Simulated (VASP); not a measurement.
# GaAs3 (Pm-3m) in VASP: single point with r2SCAN

Aim: the single point of GaAs3 with r2SCAN.

Everything below comes from runs of VASP 6.6.1. Logs are shortened: lines on timing, memory, paths and dates and some standing lists are left out, and cuts for length are marked.

**1. The cell of the first run**

Symmetry: Pm-3m, No. 221, cubic system. The conventional cell has a = 4.406 Å, b = 4.406 Å, c = 4.406 Å, α = 90.00°, β = 90.00°, γ = 90.00°. Within 4.1 Å of As (site symmetry 4/mmm) lie 8 As at 3.12 Å and 4 Ga at 3.12 Å. Ga (site symmetry m-3m) has 12 As at 3.12 Å within 4.1 Å.

**2. Single point, r2SCAN**

The input, POSCAR:

```
GaAs3
1.0
    4.4061150000      0.0000000000      0.0000000000
    0.0000000000      4.4061150000      0.0000000000
    0.0000000000      0.0000000000      4.4061150000
As Ga
3 1
Direct
    0.0000000000      0.5000000000      0.5000000000
    0.5000000000      0.0000000000      0.5000000000
    0.5000000000      0.5000000000      0.0000000000
    0.0000000000      0.0000000000      0.0000000000
```

The input, INCAR.step1:

```
SYSTEM = GaAs3
  PREC = Accurate
  ENCUT = 550
  ISMEAR = 0
  SIGMA = 0.0133
  LREAL = .FALSE.
  LASPH = .TRUE.
  NELM = 120
  NBANDS = 22
  GGA = PE
  ALGO = Normal
  EDIFF = 1E-5
  LWAVE = .TRUE.
  LCHARG = .FALSE.
  GGA_COMPAT = .FALSE.
```

The input, INCAR.step2:

```
SYSTEM = GaAs3
  PREC = Accurate
  ENCUT = 550
  EDIFF = 1E-6
  ISMEAR = 0
  SIGMA = 0.0133
  LREAL = .FALSE.
  LASPH = .TRUE.
  NELM = 120
  ALGO = Normal
  ISIF = 2
  LWAVE = .FALSE.
  LCHARG = .TRUE.
  METAGGA = R2SCAN
  LMIXTAU = .TRUE.
  LELF = .TRUE.
  LVHAR = .TRUE.
  NBANDS = 22
  ISTART = 1
  GGA_COMPAT = .FALSE.
```

The input, KPOINTS:

```
regular mesh
0
G
  8 8 8
  0 0 0
```

Potentials or basis: VASP PAW PBE potentials, release 64 (As, Ga_d).

Run with:

```console
$ cat potpaw_PBE.64/As/POTCAR potpaw_PBE.64/Ga_d/POTCAR > POTCAR
$ cp INCAR.step1 INCAR
$ mpirun -np 1 vasp_std > vasp.out
$ cp INCAR.step2 INCAR
$ mpirun -np 1 vasp_std > vasp.out
```

OUTCAR:

```text
SYSTEM = GaAs3
   PREC = Accurate
   ENCUT = 550
   EDIFF = 1E-6
   ISMEAR = 0
   LREAL = .FALSE.
   LASPH = .TRUE.
   NELM = 120
   ISIF = 2
   METAGGA = R2SCAN
   ISTART = 1

 ion  position               nearest neighbor table
   1  0.000  0.500  0.500-
   2  0.500  0.000  0.500-
   3  0.500  0.500  0.000-
   4  0.000  0.000  0.000-

  LATTYP: Found a simple cubic cell.
 ALAT       =     4.4061150000

  Lattice vectors:

 A1 = (   4.4061150000,   0.0000000000,   0.0000000000)
 A2 = (   0.0000000000,   4.4061150000,   0.0000000000)
 A3 = (   0.0000000000,   0.0000000000,   4.4061150000)

Analysis of symmetry for initial positions (statically):
=====================================================================
 Subroutine PRICEL returns:
 Original cell was already a primitive cell.

 Routine SETGRP: Setting up the symmetry group for a
 simple cubic supercell.

 Subroutine GETGRP returns: Found 48 space group operations
 (whereof 48 operations were pure point group operations)
 out of a pool of 48 trial point group operations.

The static configuration has the point symmetry O_h .

Analysis of symmetry for dynamics (positions and initial velocities):
=====================================================================
 Subroutine PRICEL returns:
 Original cell was already a primitive cell.

 Routine SETGRP: Setting up the symmetry group for a
 simple cubic supercell.

 Subroutine GETGRP returns: Found 48 space group operations
 (whereof 48 operations were pure point group operations)
 out of a pool of 48 trial point group operations.

The dynamic configuration has the point symmetry O_h .

 Subroutine INISYM returns: Found 48 space group operations
 (whereof 48 operations are pure point group operations),
 and found     1 'primitive' translations

----------------------------------------------------------------------------------------

                                     Primitive cell

  volume of cell :      85.5397

  direct lattice vectors                    reciprocal lattice vectors
     4.406115000  0.000000000  0.000000000     0.226957308  0.000000000  0.000000000
     0.000000000  4.406115000  0.000000000     0.000000000  0.226957308  0.000000000
     0.000000000  0.000000000  4.406115000     0.000000000  0.000000000  0.226957308

  length of vectors
     4.406115000  4.406115000  4.406115000     0.226957308  0.226957308  0.226957308

  position of ions in fractional coordinates (direct lattice)
     0.000000000  0.500000000  0.500000000
     0.500000000  0.000000000  0.500000000
     0.500000000  0.500000000  0.000000000
     0.000000000  0.000000000  0.000000000

  ion indices of the primitive-cell ions
   primitive index   ion index
                 1           1
                 2           2
                 3           3
                 4           4

----------------------------------------------------------------------------------------

 KPOINTS: regular mesh

Automatic generation of k-mesh.
 Grid dimensions read from file:
 generate k-points for:    8    8    8

 Generating k-lattice:

  Cartesian coordinates                     Fractional coordinates (reciprocal lattice)
     0.028369664  0.000000000  0.000000000     0.125000000  0.000000000  0.000000000
     0.000000000  0.028369664  0.000000000     0.000000000  0.125000000  0.000000000
     0.000000000  0.000000000  0.028369664     0.000000000  0.000000000  0.125000000

  Length of vectors
     0.028369664  0.028369664  0.028369664

  Shift w.r.t. Gamma in fractional coordinates (k-lattice)
     0.000000000  0.000000000  0.000000000

 Subroutine IBZKPT returns following result:
 ===========================================

 Found     35 irreducible k-points:

 Following reciprocal coordinates:
            Coordinates               Weight
  0.000000  0.000000  0.000000      1.000000
  0.125000  0.000000  0.000000      6.000000
  0.250000  0.000000  0.000000      6.000000
  0.375000  0.000000  0.000000      6.000000
  0.500000  0.000000  0.000000      3.000000
  0.125000  0.125000  0.000000     12.000000
[... 16 lines left out ...]
  0.375000  0.375000  0.125000     24.000000
  0.500000  0.375000  0.125000     24.000000
 [... further k-points ...]
   k-points           NKPTS =     35   k-points in BZ     NKDIM =     35   number of bands    NBANDS=     22
   number of dos      NEDOS =    301   number of ions     NIONS =      4
   total plane-waves  NPLWV =  46656
   dimension x,y,z NGX =    36 NGY =   36 NGZ =   36
   dimension x,y,z NGXF=    72 NGYF=   72 NGZF=   72
   ions per type =               3   1
   NGX,Y,Z   is equivalent  to a cutoff of  13.58, 13.58, 13.58 a.u.
   NGXF,Y,Z  is equivalent  to a cutoff of  27.17, 27.17, 27.17 a.u.
 SYSTEM =  GaAs3
   PREC   = accura    normal or accurate (medium, high low for compatibility)
   ISTART =      1    job   : 0-new  1-cont  2-samecut
   ICHARG =      0    charge: 1-file 2-atom 10-const
   ISPIN  =      1    spin polarized calculation?
   LNONCOLLINEAR =      F non collinear calculations
   LSORBIT =      F    spin-orbit coupling
   LASPH  =      T    aspherical Exc in radial PAW
   ENCUT  =  550.0 eV  40.42 Ry    6.36 a.u.   8.43  8.43  8.43*2*pi/ulx,y,z
   NELM   =    120;   NELMIN=  2; NELMDL=  0     # of ELM steps
   EDIFF  = 0.1E-05   stopping-criterion for ELM
   LREAL  =      F    real-space projection
   EDIFFG = 0.1E-04   stopping-criterion for IOM
   NSW    =      0    number of steps for IOM
   IBRION =     -1    ionic relax: 0-MD 1-quasi-New 2-CG
   NFREE  =      0    steps in history (QN), initial steepest desc. (CG)
   ISIF   =      2    stress and relaxation
   ISYM   =      2    0-nonsym 1-usesym 2-fastsym
   POTIM  = 0.5000    time-step for ionic-motion
   TEBEG  =    0.0;   TEEND  =   0.0 temperature during run
   PSTRESS=    0.0 pullay stress
   NELECT =      28.0000    total number of electrons
   NUPDOWN=      -1.0000    fix difference up-down
   EMIN   =  10.00;   EMAX   =-10.00  energy-range for DOS
   EFERMI =   0.00;   METHOD = LEGACY
   ISMEAR =     0;   SIGMA  =   0.01  broadening in eV -4-tet -1-fermi 0-gaus
   EFERMI_NEDOS =   21; number of points for ismear=-14 and -15
   IALGO  =     38    algorithm
   IMIX   =      4    mixing-type and parameters
     AMIX     =   0.40;   BMIX     =  1.00
     AMIX_MAG =   1.60;   BMIX_MAG =  1.00
  volume/ion in A,a.u.               =      21.38       144.31
  Fermi-wavevector in a.u.,A,eV,Ry     =   1.128249  2.132082 17.319484  1.272946
  Thomas-Fermi vector in A             =   2.264938
   LORBIT       =      0    0 simple, 1 ext, 2 COOP (PROOUT), +10 PAW based schemes
   METAGGA = R2SCAN    functional components
   LHFCALC =     F    Hartree Fock is set to
   AEXX    =    0.0000 exact exchange contribution
   IVDW    =     0    specifies the selected vdW correction
   LEPSILON=     F    determine dielectric tensor
   LRPA    =     F    only Hartree local field effects (RPA)
 non-spin polarized calculation
 Gauss-broadening in eV      SIGMA  =   0.01
  energy-cutoff  :      550.00
  volume of cell :       85.54
 maximum number of plane-waves:      2526
 NGX is ok and might be reduce to    36

 number of electron      27.9999982 magnetization

 Free energy of the ion-electron system (eV)
  ---------------------------------------------------
  ext. energy  EPLUGINS =         0.00000000
  ---------------------------------------------------
  free energy    TOTEN  =       -53.32805706 eV

  energy without entropy =      -53.32788537  energy(sigma->0) =      -53.32797121

 E-fermi :   4.9053     XC(G=0): -10.9293

 val. band max:        4.8846196165   @ k =   0.3750   0.1250   0.0000
 cond. band min:       4.9129606512   @ k =   0.5000   0.3750   0.0000
 fundamental gap:      0.0283410347
 Fermi energy:         4.9052542500

 k-point     1 :       0.0000    0.0000    0.0000
  band No.  band energies     occupation
      1     -10.4450      2.00000
      2     -10.4450      2.00000
      3     -10.4322      2.00000
      4     -10.4322      2.00000
      5     -10.4322      2.00000
      6      -9.3159      2.00000
[... 14 lines left out ...]
     21      11.4462      0.00000
     22      11.5616      0.00000

 k-point     2 :       0.1250    0.0000    0.0000
  band No.  band energies     occupation
      1     -10.4442      2.00000
      2     -10.4435      2.00000
      3     -10.4334      2.00000
      4     -10.4334      2.00000
      5     -10.4322      2.00000
      6      -9.2073      2.00000
[... 14 lines left out ...]
     21      11.6753      0.00000
     22      11.7115      0.00000

 k-point     3 :       0.2500    0.0000    0.0000
  band No.  band energies     occupation
      1     -10.4421      2.00000
      2     -10.4399      2.00000
      3     -10.4361      2.00000
      4     -10.4361      2.00000
      5     -10.4321      2.00000
      6      -8.8879      2.00000
[... 14 lines left out ...]
     21      10.9465      0.00000
     22      12.0531      0.00000

 k-point     4 :       0.3750    0.0000    0.0000
  band No.  band energies     occupation
      1     -10.4400      2.00000
      2     -10.4388      2.00000
      3     -10.4388      2.00000
      4     -10.4364      2.00000
      5     -10.4319      2.00000
      6      -8.3929      2.00000
[... 14 lines left out ...]
     21      10.1291      0.00000
     22      12.5466      0.00000

 k-point     5 :       0.5000    0.0000    0.0000
  band No.  band energies     occupation
      1     -10.4399      2.00000
      2     -10.4399      2.00000
      3     -10.4391      2.00000
      4     -10.4350      2.00000
      5     -10.4319      2.00000
      6      -7.9973      2.00000
[... 14 lines left out ...]
     21       9.7652      0.00000
     22      13.0000      0.00000

 k-point     6 :       0.1250    0.1250    0.0000
  band No.  band energies     occupation
      1     -10.4431      2.00000
      2     -10.4421      2.00000
      3     -10.4350      2.00000
      4     -10.4334      2.00000
      5     -10.4332      2.00000
      6      -9.0989      2.00000
[... 14 lines left out ...]
     21      11.5285      0.00000
     22      11.5983      0.00000

 k-point     7 :       0.2500    0.1250    0.0000
  band No.  band energies     occupation
      1     -10.4414      2.00000
      2     -10.4386      2.00000
      3     -10.4383      2.00000
      4     -10.4360      2.00000
      5     -10.4331      2.00000
      6      -8.7800      2.00000
[... 324 lines left out ...]
      6      -8.3582      2.00000
[... 14 lines left out ...]
     21      11.7136      0.00000
     22      12.4121      0.00000

 k-point    21 :       0.3750    0.2500    0.1250
  band No.  band energies     occupation
      1     -10.4511      2.00000
      2     -10.4418      2.00000
      3     -10.4382      2.00000
      4     -10.4347      2.00000
      5     -10.4296      2.00000
      6      -7.8716      2.00000
[... 14 lines left out ...]
     21      11.1957      0.00000
     22      13.5662      0.00000

 k-point    22 :       0.5000    0.2500    0.1250
  band No.  band energies     occupation
      1     -10.4533      2.00000
      2     -10.4430      2.00000
      3     -10.4380      2.00000
      4     -10.4342      2.00000
      5     -10.4280      2.00000
      6      -7.4702      2.00000
[... 14 lines left out ...]
     21      10.4222      0.00000
     22      14.5956      0.00000

 k-point    23 :       0.3750    0.3750    0.1250
  band No.  band energies     occupation
      1     -10.4588      2.00000
      2     -10.4415      2.00000
      3     -10.4411      2.00000
      4     -10.4331      2.00000
      5     -10.4255      2.00000
      6      -7.3929      2.00000
[... 14 lines left out ...]
     21      11.4831      0.00000
     22      13.5527      0.00000

 k-point    24 :       0.5000    0.3750    0.1250
  band No.  band energies     occupation
      1     -10.4619      2.00000
      2     -10.4426      2.00000
      3     -10.4411      2.00000
      4     -10.4325      2.00000
      5     -10.4237      2.00000
      6      -6.9728      2.00000
[... 14 lines left out ...]
     21      10.9013      0.00000
     22      14.6878      0.00000

 [... further k-points ...]

------------------------ aborting loop because EDIFF is reached ----------------------------------------

  FORCE on cell =-STRESS in cart. coord.  units (eV):
  Direction    XX          YY          ZZ          XY          YZ          ZX
  --------------------------------------------------------------------------------------
  -------------------------------------------------------------------------------------
  Total       -3.4648727     -3.4648727     -3.4648727      0.0000000     -0.0000000      0.0000000
  in kB      -64.8978604    -64.8978604    -64.8978604      0.0000000     -0.0000000      0.0000000
  external PRESSURE =     -64.8978604 kB  Pullay stress =       0.0000000 kB

 VOLUME and BASIS-vectors are now :
 -----------------------------------------------------------------------------
  energy-cutoff  :      550.00
  volume of cell :       85.54
      direct lattice vectors                 reciprocal lattice vectors
     4.406115000  0.000000000  0.000000000     0.226957308  0.000000000  0.000000000
     0.000000000  4.406115000  0.000000000     0.000000000  0.226957308  0.000000000
     0.000000000  0.000000000  4.406115000     0.000000000  0.000000000  0.226957308

 POSITION                                       TOTAL-FORCE (eV/Angst)
 -----------------------------------------------------------------------------------
      0.00000      2.20306      2.20306         0.000000      0.000000      0.000000
      2.20306      0.00000      2.20306         0.000000      0.000000      0.000000
      2.20306      2.20306      0.00000         0.000000      0.000000      0.000000
      0.00000      0.00000      0.00000         0.000000      0.000000      0.000000
 -----------------------------------------------------------------------------------
    total drift:                                0.000000     -0.000000      0.000000

  FREE ENERGIE OF THE ION-ELECTRON SYSTEM (eV)
  ---------------------------------------------------
  free  energy   TOTEN  =       -53.3280570586 eV

  energy  without entropy=      -53.3278853655  energy(sigma->0) =      -53.32797121
```

Run time: 4.2 min. Hardware: 1 thread of Intel Xeon 8481C, shared host; peak memory 0.25 GiB.

What came out:

| Item | Value |
| --- | --- |
| Free energy | -53.3281 eV |
| Pressure | -6.5 GPa |
| Band gap on the k mesh | zero (bands 14 and 15 overlap by 4.94 eV) |

Caveat: the cell stands under tension; the PAW data sets were made with another functional, which shifts forces and pressure a little.

The gap in the log of VASP goes by the Fermi energy; the results here count the filled bands.